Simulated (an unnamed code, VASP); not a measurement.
## Hg in VASP and in the unnamed code

Contents of INCAR:

```
PREC = Accurate
ENCUT = 600
EDIFF = 1E-6
ISMEAR = 0
SIGMA = 0.1
LREAL = F
LASPH = T
NELM = 80
ALGO = Normal
ISIF = 3
LWAVE = F
LCHARG = F
GGA = PE
IBRION = 2
NSW = 90
EDIFFG = -0.04
```

File KPOINTS:

```
Automatic mesh
0
Gamma
  6 6 6
```

The input POSCAR:

```
Hg
1.0
    4.8080760400      0.0000000000      0.0000000000
   -2.4040380200      4.1639160000      0.0000000000
    0.0000000000      0.0000000000      3.0309898700
Hg
2
Direct
    0.3333333300      0.6666666700      0.5000000000
    0.6666666700      0.3333333300      0.5000000000
```

Input for the unnamed code:

```yaml
crystal:
  lattice:
    - [4.80807604, 0.0, 0.0]
    - [-2.40403802, 4.163916, 0.0]
    - [0.0, 0.0, 3.03098987]
  atoms:
    - { symbol: Hg, position: [0.33333333, 0.66666667, 0.5] }
    - { symbol: Hg, position: [0.66666667, 0.33333333, 0.5] }
basis:
  ecutwfc: 420
kpoints:
  mp_grid: { grid: [6, 6, 6] }
hamiltonian:
  xc: pbe
scf:
  occupations: { method: gaussian, width: 0.1 }
  lower_state_search: "off"
output:
  forces: true
  stress: true
  eigenvalues: true
relax:
  adjacent_minimum: "off"
  f_tol: 0.04
  max_steps: 70
  cell: { stress_tol: 0.4 }
```

Alike in both runs: task relaxation of cell and atoms; functional PBE; k mesh 6 × 6 × 6; occupations gaussian, width 0.1 eV; no spin polarisation.

```csv
,VASP,unnamed code
version,VASP 6.6.1,unnamed code
potentials or method,"VASP PAW PBE potentials, release 64 (Hg), cutoff 600 eV","scalar-relativistic, plane waves, PAW"
valence electrons in the cell,24,40
```

```csv
,VASP,unnamed code,unnamed code less VASP
"gap on the k mesh at the Fermi level, each at its own relaxed structure (eV)",none,none,-
relaxed volume (Å³/atom),36.58,36.05,-0.538
relaxed cell length with the largest relative difference (Å),5.167,5.135,-0.0321
```

A gap of «none» marks a metal or a gap that the smearing closes. VASP's potentials hold 24 valence electrons a cell and the unnamed code's 40, so a difference there can come from the potentials and not from the codes.

Neither program's run includes spin-orbit coupling. Noted on VASP's run: the volume moved by over 15 %.

Cost of the runs:

|  | VASP | unnamed code |
| --- | --- | --- |
| wall time | not given | 5.4 s |
| run on | 1 core | 1 thread |
| processor | AMD EPYC 9R45 (Zen 5) | Intel Xeon 6975P-C (Granite Rapids) |
| launch command | `mpirun -np 1 vasp_std > vasp.out` | `dft run input.yaml --threads 1 --pin off --max-ram 2560MiB --backend cpu --events-out ev --progress --plain --runs-dir out` |

Each run was timed once on a host shared with other jobs, which can slow it. The unnamed code's time covers its whole relaxation, of 5 steps. The unnamed code was a development build. These times show the scale of the cost.
